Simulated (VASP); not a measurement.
# MnO2 (P4_2/mnm) in VASP: further runs

Runs on MnO2. Level: PBE+U. Tasks: single point.

Everything below comes from runs of VASP 6.6.1. Logs are shortened: lines on timing, memory, paths and dates and some standing lists are left out, and cuts for length are marked.

## 1. The cell of the first run

It takes space group P4_2/mnm (No. 136, tetragonal). Conventional cell: a = 4.396 Å, b = 4.396 Å, c = 2.871 Å, α = 90.00°, β = 90.00°, γ = 90.00°. Mn (site symmetry mmm) has 6 O at 1.88 to 1.89 Å within 2.5 Å. Within 2.5 Å of O (site symmetry m2m) lie 3 Mn at 1.88 to 1.89 Å and 1 O at 2.46 Å.

## 2. Single point, PBE+U, collinear spin, zero start

INCAR reads:

```
PREC = Accurate ; ENCUT = 700
EDIFF = 1E-6 ; ISMEAR = 0
SIGMA = 0.05 ; LREAL = False
LASPH = True ; NELM = 200
ALGO = Normal ; ISIF = 2
LWAVE = False ; LCHARG = False
ISPIN = 2 ; MAGMOM = 0 0 0 0 0 0
LORBIT = 11 ; NUPDOWN = 0.0
LMAXMIX = 4 ; LDAU = True
LDAUTYPE = 2 ; LDAUL = 2 -1
LDAUU = 3.9 0 ; LDAUJ = 0 0
LDAUPRINT = 1 ; GGA = PE
NBANDS = 40 ; GGA_COMPAT = False
```

KPOINTS reads:

```
Automatic mesh
0
Gamma
  5 5 8
```

POSCAR reads:

```
MnO2
1.0
    4.3960000000      0.0000000000      0.0000000000
    0.0000000000      4.3960000000      0.0000000000
    0.0000000000      0.0000000000      2.8710000000
Mn O
2 4
Direct
    0.0000000000      0.0000000000      0.0000000000
    0.5000000000      0.5000000000      0.5000000000
    0.3020000000      0.3020000000      0.0000000000
    0.1980000000      0.8020000000      0.5000000000
    0.6980000000      0.6980000000      0.0000000000
    0.8020000000      0.1980000000      0.5000000000
```

Potentials or basis: VASP PAW PBE potentials, release 64 (Mn_sv, O).

Started as:

```sh
$ cat potpaw_PBE.64/Mn_sv/POTCAR potpaw_PBE.64/O/POTCAR > POTCAR
$ mpirun -np 1 vasp_std > vasp.out
```

OUTCAR:

```text
PREC = Accurate
   ENCUT = 700
   EDIFF = 1E-6
   ISMEAR = 0
   LREAL = False
   LASPH = True
   NELM = 200
   ISIF = 2
   ISPIN = 2
   LORBIT = 11
   NUPDOWN = 0.0
   GGA = PE

 ion  position               nearest neighbor table
   1  0.000  0.000  0.000-   3 1.88   5 1.88   4 1.89   6 1.89   4 1.89   6 1.89
   2  0.500  0.500  0.500-   4 1.88   6 1.88   5 1.89   3 1.89   3 1.89   5 1.89
   3  0.302  0.302  0.000-   1 1.88   2 1.89   2 1.89
   4  0.198  0.802  0.500-   2 1.88   1 1.89   1 1.89
   5  0.698  0.698  0.000-   1 1.88   2 1.89   2 1.89
   6  0.802  0.198  0.500-   2 1.88   1 1.89   1 1.89

  LATTYP: Found a simple tetragonal cell.
 ALAT       =     4.3960000000
 C/A-ratio  =     0.6530937216

  Lattice vectors:

 A1 = (   4.3960000000,   0.0000000000,   0.0000000000)
 A2 = (   0.0000000000,   4.3960000000,   0.0000000000)
 A3 = (   0.0000000000,   0.0000000000,   2.8710000000)

Analysis of symmetry for initial positions (statically):
=====================================================================
 Subroutine PRICEL returns:
 Original cell was already a primitive cell.

 Routine SETGRP: Setting up the symmetry group for a
 simple tetragonal supercell.

 Subroutine GETGRP returns: Found 16 space group operations
 (whereof  8 operations were pure point group operations)
 out of a pool of 16 trial point group operations.

The static configuration has the point symmetry D_2h.
 The point group associated with its full space group is D_4h.

Analysis of symmetry for dynamics (positions and initial velocities):
=====================================================================
 Subroutine PRICEL returns:
 Original cell was already a primitive cell.

 Routine SETGRP: Setting up the symmetry group for a
 simple tetragonal supercell.

 Subroutine GETGRP returns: Found 16 space group operations
 (whereof  8 operations were pure point group operations)
 out of a pool of 16 trial point group operations.

The dynamic configuration has the point symmetry D_2h.
 The point group associated with its full space group is D_4h.

Analysis of structural, dynamic, and magnetic symmetry:
=====================================================================
 Subroutine PRICEL returns:
 Original cell was already a primitive cell.

 Routine SETGRP: Setting up the symmetry group for a
 simple tetragonal supercell.

 Subroutine GETGRP returns: Found 16 space group operations
 (whereof  8 operations were pure point group operations)
 out of a pool of 16 trial point group operations.

The overall configuration has the point symmetry D_2h.
 The point group associated with its full space group is D_4h.

 Subroutine INISYM returns: Found 16 space group operations
 (whereof  8 operations are pure point group operations),
 and found     1 'primitive' translations

----------------------------------------------------------------------------------------

                                     Primitive cell

[... 161 lines left out ...]
  0.0000  0.0000 -0.0000  0.0000  0.3649

 occupancies and eigenvectors

  o =  0.2573  v =  0.0000  0.0000  0.0000  0.0000  0.0000  0.0000  0.7071  0.0000 -0.7071  0.0000      0.0000  0.0000  0.0000  0.0000  0.0000  0.0000  0.0000  0.0000  0.0000  0.0000
  o =  0.2573  v =  0.0000  0.7071  0.0000 -0.7071  0.0000  0.0000  0.0000  0.0000  0.0000  0.0000      0.0000  0.0000  0.0000  0.0000  0.0000  0.0000  0.0000  0.0000  0.0000  0.0000
  o =  0.3284  v =  0.0000  0.0000  0.0000  0.0000  0.0000 -0.8431  0.0000  0.5377  0.0000  0.0000      0.0000  0.0000  0.0000  0.0000  0.0000  0.0000  0.0000  0.0000  0.0000  0.0000
  o =  0.3284  v = -0.8431  0.0000  0.5378  0.0000  0.0000  0.0000  0.0000  0.0000  0.0000  0.0000      0.0000  0.0000  0.0000  0.0000  0.0000  0.0000  0.0000  0.0000  0.0000  0.0000
  o =  0.3649  v =  0.0000  0.0000  0.0000  0.0000  0.0000  0.0000  0.0000  0.0000  0.0000 -1.0000      0.0000  0.0000  0.0000  0.0000  0.0000  0.0000  0.0000  0.0000  0.0000  0.0000
  o =  0.3650  v =  0.0000  0.0000  0.0000  0.0000 -1.0000  0.0000  0.0000  0.0000  0.0000  0.0000      0.0000  0.0000  0.0000  0.0000  0.0000  0.0000  0.0000  0.0000  0.0000  0.0000
  o =  0.4163  v =  0.0000  0.0000  0.0000  0.0000  0.0000  0.0000  0.7071  0.0000  0.7071  0.0000      0.0000  0.0000  0.0000  0.0000  0.0000  0.0000  0.0000  0.0000  0.0000  0.0000
  o =  0.4164  v =  0.0000  0.7071  0.0000  0.7071  0.0000  0.0000  0.0000  0.0000  0.0000  0.0000      0.0000  0.0000  0.0000  0.0000  0.0000  0.0000  0.0000  0.0000  0.0000  0.0000
  o =  0.8853  v = -0.5378  0.0000 -0.8431  0.0000 -0.0000  0.0000  0.0000  0.0000  0.0000  0.0000      0.0000  0.0000  0.0000  0.0000  0.0000  0.0000  0.0000  0.0000  0.0000  0.0000
  o =  0.8854  v =  0.0000  0.0000  0.0000  0.0000  0.0000 -0.5377  0.0000 -0.8431  0.0000 -0.0000      0.0000  0.0000  0.0000  0.0000  0.0000  0.0000  0.0000  0.0000  0.0000  0.0000

atom =   2  type =  1  l = 2

 onsite density matrix

spin component  1

  0.4895  0.0000 -0.2525  0.0000  0.0000
  0.0000  0.3369  0.0000 -0.0795  0.0000
 -0.2525  0.0000  0.7243  0.0000 -0.0000
  0.0000 -0.0795  0.0000  0.3369  0.0000
  0.0000  0.0000 -0.0000  0.0000  0.3650

spin component  2

  0.4895  0.0000 -0.2525  0.0000  0.0000
  0.0000  0.3368  0.0000 -0.0795  0.0000
 -0.2525  0.0000  0.7244  0.0000 -0.0000
  0.0000 -0.0795  0.0000  0.3368  0.0000
  0.0000  0.0000 -0.0000  0.0000  0.3649

 occupancies and eigenvectors

  o =  0.2573  v =  0.0000  0.0000  0.0000  0.0000  0.0000  0.0000 -0.7071  0.0000 -0.7071 -0.0000      0.0000  0.0000  0.0000  0.0000  0.0000  0.0000  0.0000  0.0000  0.0000  0.0000
  o =  0.2573  v =  0.0000 -0.7071  0.0000 -0.7071 -0.0000  0.0000  0.0000  0.0000  0.0000  0.0000      0.0000  0.0000  0.0000  0.0000  0.0000  0.0000  0.0000  0.0000  0.0000  0.0000
  o =  0.3284  v =  0.0000  0.0000  0.0000  0.0000  0.0000 -0.8431  0.0000 -0.5377  0.0000  0.0000      0.0000  0.0000  0.0000  0.0000  0.0000  0.0000  0.0000  0.0000  0.0000  0.0000
  o =  0.3284  v = -0.8431  0.0000 -0.5378  0.0000  0.0000  0.0000  0.0000  0.0000  0.0000  0.0000      0.0000  0.0000  0.0000  0.0000  0.0000  0.0000  0.0000  0.0000  0.0000  0.0000
  o =  0.3649  v =  0.0000  0.0000  0.0000  0.0000  0.0000  0.0000 -0.0000  0.0000  0.0000  1.0000      0.0000  0.0000  0.0000  0.0000  0.0000  0.0000  0.0000  0.0000  0.0000  0.0000
  o =  0.3650  v =  0.0000 -0.0000  0.0000  0.0000  1.0000  0.0000  0.0000  0.0000  0.0000  0.0000      0.0000  0.0000  0.0000  0.0000  0.0000  0.0000  0.0000  0.0000  0.0000  0.0000
  o =  0.4163  v =  0.0000  0.0000  0.0000  0.0000  0.0000  0.0000  0.7071  0.0000 -0.7071  0.0000      0.0000  0.0000  0.0000  0.0000  0.0000  0.0000  0.0000  0.0000  0.0000  0.0000
  o =  0.4164  v =  0.0000  0.7071  0.0000 -0.7071  0.0000  0.0000  0.0000  0.0000  0.0000  0.0000      0.0000  0.0000  0.0000  0.0000  0.0000  0.0000  0.0000  0.0000  0.0000  0.0000
  o =  0.8853  v = -0.5378  0.0000  0.8431  0.0000 -0.0000  0.0000  0.0000  0.0000  0.0000  0.0000      0.0000  0.0000  0.0000  0.0000  0.0000  0.0000  0.0000  0.0000  0.0000  0.0000
  o =  0.8854  v =  0.0000  0.0000  0.0000  0.0000  0.0000 -0.5377  0.0000  0.8431  0.0000 -0.0000      0.0000  0.0000  0.0000  0.0000  0.0000  0.0000  0.0000  0.0000  0.0000  0.0000

 number of electron      54.0000031 magnetization      -0.0000000

 Free energy of the ion-electron system (eV)
  ---------------------------------------------------
  ext. energy  EPLUGINS =         0.00000000
  ---------------------------------------------------
  free energy    TOTEN  =       -38.27386329 eV

  energy without entropy =      -38.26901344  energy(sigma->0) =      -38.27143836

 E-fermi :   6.5108     XC(G=0): -12.1008

 val. band max:        6.4972134509   @ k =   0.2000   0.0000   0.0000
 cond. band min:       6.5367844751   @ k =   0.4000   0.0000   0.2500
 fundamental gap:      0.0395710242
 Fermi energy:         6.5104507020

 spin component 1

 k-point     1 :       0.0000    0.0000    0.0000
  band No.  band energies     occupation
      1     -73.4607      1.00000
      2     -73.4576      1.00000
      3     -42.9139      1.00000
      4     -42.9139      1.00000
      5     -41.7831      1.00000
      6     -41.7739      1.00000
[... 2009 lines left out ...]
     38      20.5924      0.00000
     39      21.9163      0.00000

 [... further k-points ...]

 [bands above 39 left out]

------------------------ aborting loop because EDIFF is reached ----------------------------------------

  FORCE on cell =-STRESS in cart. coord.  units (eV):
  Direction    XX          YY          ZZ          XY          YZ          ZX
  --------------------------------------------------------------------------------------
  -------------------------------------------------------------------------------------
  Total       -2.2565550     -2.2565550      1.0767959     -0.0000000      0.0000000      0.0000000
  in kB      -65.1640329    -65.1640329     31.0953468     -0.0000000      0.0000000      0.0000000
  external PRESSURE =     -33.0775730 kB  Pullay stress =       0.0000000 kB

 VOLUME and BASIS-vectors are now :
 -----------------------------------------------------------------------------
  energy-cutoff  :      700.00
  volume of cell :       55.48
      direct lattice vectors                 reciprocal lattice vectors
     4.396000000  0.000000000  0.000000000     0.227479527  0.000000000  0.000000000
     0.000000000  4.396000000  0.000000000     0.000000000  0.227479527  0.000000000
     0.000000000  0.000000000  2.871000000     0.000000000  0.000000000  0.348310693

 POSITION                                       TOTAL-FORCE (eV/Angst)
 -----------------------------------------------------------------------------------
      0.00000      0.00000      0.00000        -0.000000      0.000000      0.000000
      2.19800      2.19800      1.43550        -0.000000      0.000000      0.000000
      1.32759      1.32759      0.00000        -0.325336     -0.325336      0.000000
      0.87041      3.52559      1.43550         0.325336     -0.325336      0.000000
      3.06841      3.06841      0.00000         0.325336      0.325336     -0.000000
      3.52559      0.87041      1.43550        -0.325336      0.325336     -0.000000
 -----------------------------------------------------------------------------------
    total drift:                                0.000000      0.000000     -0.000000

  FREE ENERGIE OF THE ION-ELECTRON SYSTEM (eV)
  ---------------------------------------------------
  free  energy   TOTEN  =       -38.2738632865 eV

  energy  without entropy=      -38.2690134428  energy(sigma->0) =      -38.27143836

 total charge

# of ion       s       p       d       tot
------------------------------------------
    1        2.204   6.109   4.477  12.790
    2        2.204   6.109   4.477  12.790
    3        1.568   3.442   0.000   5.011
    4        1.568   3.442   0.000   5.011
    5        1.568   3.442   0.000   5.011
    6        1.568   3.442   0.000   5.011
--------------------------------------------------
tot         10.681  25.987   8.954  45.622

 magnetization (x)

# of ion       s       p       d       tot
------------------------------------------
    1        0.000  -0.000   0.000   0.000
    2        0.000  -0.000   0.000   0.000
    3       -0.000  -0.000   0.000  -0.000
    4       -0.000  -0.000   0.000  -0.000
    5       -0.000  -0.000   0.000  -0.000
    6       -0.000  -0.000   0.000  -0.000
--------------------------------------------------
tot         -0.000  -0.000   0.000   0.000
```

It took 5 min on 1 thread of Intel Xeon Platinum 8488C (Sapphire Rapids), shared host; peak memory 0.32 GiB.

What came out:

| Property | Result |
| --- | --- |
| Free energy | -38.2739 eV |
| Pressure | -3.3 GPa |
| Largest force | 0.460 eV/Å |
| Net moment | 0.00 μB per cell |
| Valence electrons inside the program's atomic spheres | Mn 12.79; O 5.01 |

Forces in eV/Å, atoms in the order of the input:
```
Mn   0.000  0.000  0.000
Mn   0.000  0.000  0.000
O   -0.325 -0.325  0.000
O    0.325 -0.325  0.000
O    0.325  0.325  0.000
O   -0.325  0.325  0.000
```

Eigenvalues of the final occupation matrices:
```
    site  spin  trace               eigenvalues
site 1 d     1   2.25  0.26 0.33 0.36 0.42 0.89
site 1 d     2   2.25  0.26 0.33 0.36 0.42 0.89
site 2 d     1   2.25  0.26 0.33 0.36 0.42 0.89
site 2 d     2   2.25  0.26 0.33 0.36 0.42 0.89
```

Caveat: the stress differs along the axes, from -7 to 3 GPa; the total moment is fixed, so each spin has its own Fermi level.

## 3. Single point, PBE+U, collinear spin, ferromagnetic start

INCAR reads:

```
  PREC = Accurate
  ENCUT = 520
  EDIFF = 1E-7
  ISMEAR = 0
  SIGMA = 0.05
  LREAL = False
  LASPH = True
  NELM = 150
  ALGO = Normal
  ISIF = 2
  LWAVE = False
  LCHARG = False
  ISPIN = 2
  MAGMOM = 1 1 0 0 0 0
  LORBIT = 11
  NUPDOWN = 2.0
  LMAXMIX = 4
  LDAU = True
  LDAUTYPE = 2
  LDAUL = 2 -1
  LDAUU = 3.9 0
  LDAUJ = 0 0
  LDAUPRINT = 1
  GGA = PE
  NBANDS = 38
```

KPOINTS reads:

```
regular mesh
0
Gamma
  5 5 8
```

POSCAR is that of step 2.

Potentials or basis: VASP PAW PBE potentials, release 64 (Mn_pv, O).

Started as:

```sh
$ cat potpaw_PBE.64/Mn_pv/POTCAR potpaw_PBE.64/O/POTCAR > POTCAR
$ mpirun -np 1 vasp_std > vasp.out
```

It took 4 min on 1 thread of AMD EPYC 9755, shared host; peak memory 0.22 GiB.

It converged, with:

| Property | Result |
| --- | --- |
| Free energy | -40.3341 eV |
| Pressure | 7.1 GPa |
| Largest force | 0.327 eV/Å |
| Net moment | 2.00 μB per cell |
| Site moments | Mn +1.20; O -0.10 μB |
| Valence electrons inside the program's atomic spheres | Mn 11.71; O 5.04 |

Forces on the atoms (eV/Å):
```
Mn   0.000  0.000  0.000
Mn   0.000  0.000  0.000
O    0.231  0.231  0.000
O   -0.231  0.231  0.000
O   -0.231 -0.231  0.000
O    0.231 -0.231  0.000
```

Stress tensor (GPa, compression positive):
```
6.38 0.00 0.00
0.00 6.38 0.00
0.00 0.00 8.51
```

Eigenvalues of the final occupation matrices:
```
    site  spin  trace               eigenvalues
site 1 d     1   3.03  0.25 0.43 0.45 0.95 0.95
site 1 d     2   1.87  0.07 0.13 0.33 0.37 0.96
site 2 d     1   3.03  0.25 0.43 0.45 0.95 0.95
site 2 d     2   1.87  0.07 0.13 0.33 0.37 0.96
```

Caveat: the cell stands under pressure; the total moment is fixed, so each spin has its own Fermi level and the state may be an excited one; the run started ferromagnetic, and an antiferromagnetic order may lie lower in energy. The state reached can hang on the start; a lower one may exist.

## 4. Single point, PBE+U, collinear spin, ferromagnetic start

INCAR reads:

```
ALGO = Normal ; EDIFF = 1E-7
ENCUT = 520 ; GGA = PE
ISIF = 2 ; ISMEAR = 0
ISPIN = 2 ; LASPH = T
LCHARG = F ; LDAU = T
LDAUJ = 0 0 ; LDAUL = 2 -1
LDAUPRINT = 1 ; LDAUTYPE = 2
LDAUU = 3.9 0 ; LMAXMIX = 4
LORBIT = 11 ; LREAL = F
LWAVE = F ; MAGMOM = 3 3 0 0 0 0
NBANDS = 38 ; NELM = 150
NUPDOWN = 6.0 ; PREC = Accurate
SIGMA = 0.05
```

KPOINTS reads:

```
k-points
0
Gamma
  5 5 8
```

POSCAR is that of step 3.

Started as:

```sh
$ cat potpaw_PBE.64/Mn_pv/POTCAR potpaw_PBE.64/O/POTCAR > POTCAR
$ mpirun -np 1 vasp_std > vasp.out
```

Wall time 2.5 min (1 thread of AMD EPYC 9755, shared host); peak memory 0.21 GiB.

The run converged. Its results:

```yaml
Free_energy: -42.2425 eV
Pressure: 11.5 GPa
Largest_force: 0.435 eV/Å
Net_moment: 6.00 μB per cell
Site_moments: Mn +3.01; O -0.04 μB
Valence_electrons_inside_the_program's_atomic_spheres: Mn 11.67; O 5.05
```

Forces on the atoms (eV/Å):
```
Mn   0.000  0.000  0.000
Mn   0.000  0.000  0.000
O    0.307  0.307  0.000
O   -0.307  0.307  0.000
O   -0.307 -0.307  0.000
O    0.307 -0.307  0.000
```

Stress tensor (GPa, compression positive):
```
10.87  0.00  0.00
 0.00 10.87  0.00
 0.00  0.00 12.69
```

Eigenvalues of the final occupation matrices:
```csv
site,spin,trace,eigenvalues
site 1 d,1,3.91,0.50 0.52 0.95 0.96 0.97
site 1 d,2,0.95,0.07 0.11 0.12 0.32 0.34
site 2 d,1,3.91,0.50 0.52 0.95 0.96 0.97
site 2 d,2,0.95,0.07 0.11 0.12 0.32 0.34
```

Caveat: the cell stands under pressure; the total moment is fixed, so each spin has its own Fermi level and the state may be an excited one; the run started ferromagnetic, and an antiferromagnetic order may lie lower in energy. The state reached can hang on the start; a lower one may exist.

## 5. Single point, PBE+U, collinear spin, ferromagnetic start

INCAR reads:

```
SYSTEM = MnO2
PREC = Accurate ; ENCUT = 520
EDIFF = 1E-7 ; ISMEAR = 0
SIGMA = 0.05 ; LREAL = .False.
LASPH = .True. ; NELM = 150
ALGO = Normal ; ISIF = 2
LWAVE = .False. ; LCHARG = .False.
ISPIN = 2 ; MAGMOM = 5 5 0 0 0 0
LORBIT = 11 ; NUPDOWN = 10.0
LMAXMIX = 4 ; LDAU = .True.
LDAUTYPE = 2 ; LDAUL = 2 -1
LDAUU = 3.9 0 ; LDAUJ = 0 0
LDAUPRINT = 1 ; GGA = PE
NBANDS = 38
```

KPOINTS reads:

```
regular mesh
0
Gamma
  5 5 8
  0 0 0
```

POSCAR is that of step 4.

Started as:

```sh
$ cat potpaw_PBE.64/Mn_pv/POTCAR potpaw_PBE.64/O/POTCAR > POTCAR
$ mpirun -np 1 vasp_std > vasp.out
```

Run time: 2.5 min. Hardware: 1 thread of AMD EPYC 9755, shared host; peak memory 0.21 GiB.

It converged, with:

- Free energy: -37.7522 eV
- Pressure: 54.4 GPa
- Largest force: 1.201 eV/Å
- Net moment: 10.00 μB per cell
- Site moments: Mn +3.85; O +0.43 μB
- Valence electrons inside the program's atomic spheres: Mn 11.84; O 5.02

Forces on the atoms (eV/Å):
```
Mn   0.000  0.000  0.000
Mn   0.000  0.000  0.000
O   -0.850 -0.850  0.000
O    0.850 -0.850  0.000
O    0.850  0.850  0.000
O   -0.850  0.850  0.000
```

Stress tensor (GPa, compression positive):
```
48.53  0.00  0.00
 0.00 48.53  0.00
 0.00  0.00 66.11
```

Eigenvalues of the final occupation matrices:
```
    site  spin  trace               eigenvalues
site 1 d     1   4.43  0.74 0.82 0.95 0.96 0.97
site 1 d     2   0.64  0.05 0.06 0.06 0.23 0.24
site 2 d     1   4.43  0.74 0.82 0.95 0.96 0.97
site 2 d     2   0.64  0.05 0.06 0.06 0.23 0.24
```

Caveat: the stress differs along the axes, from 49 to 66 GPa; the total moment is fixed, so each spin has its own Fermi level and the state may be an excited one; the run started ferromagnetic, and an antiferromagnetic order may lie lower in energy; forces of over 1 eV/Å act on the atoms, so gaps and moduli don't describe the material at rest.

## 6. The runs side by side

```tsv
potentials or basis	spin	fixed moment (μB)	cutoff (eV)	pressure (GPa)	moment (μB)	largest force (eV/Å)
VASP PAW PBE potentials, release 64 (Mn_sv, O)	collinear, zero start	0.0	700	-3.3	0.00	0.46
VASP PAW PBE potentials, release 64 (Mn_pv, O)	collinear, ferromagnetic start	2.0	520	7.1	2.00	0.33
VASP PAW PBE potentials, release 64 (Mn_pv, O)	collinear, ferromagnetic start	6.0	520	11.5	6.00	0.43
VASP PAW PBE potentials, release 64 (Mn_pv, O)	collinear, ferromagnetic start	10.0	520	54.4	10.00	1.20
```

Alike in all rows: task single point; level PBE+U; Mn d U = 3.9 eV; cell as given; k mesh 5 × 5 × 8; smearing gaussian 0.05 eV.

Caveats: the total moment is fixed, so each spin has its own Fermi level and the state may be an excited one (at least some runs); the run started ferromagnetic, and an antiferromagnetic order may lie lower in energy (at least some runs); the cell stands under pressure (at least some runs); the stress differs along the axes, from -7 to 3 GPa (at least some runs); the total moment is fixed, so each spin has its own Fermi level (at least some runs); the stress differs along the axes, from 49 to 66 GPa (at least some runs); forces of over 1 eV/Å act on the atoms, so gaps and moduli don't describe the material at rest (at least some runs).

Absolute energies hang on the potentials; compare differences alone.
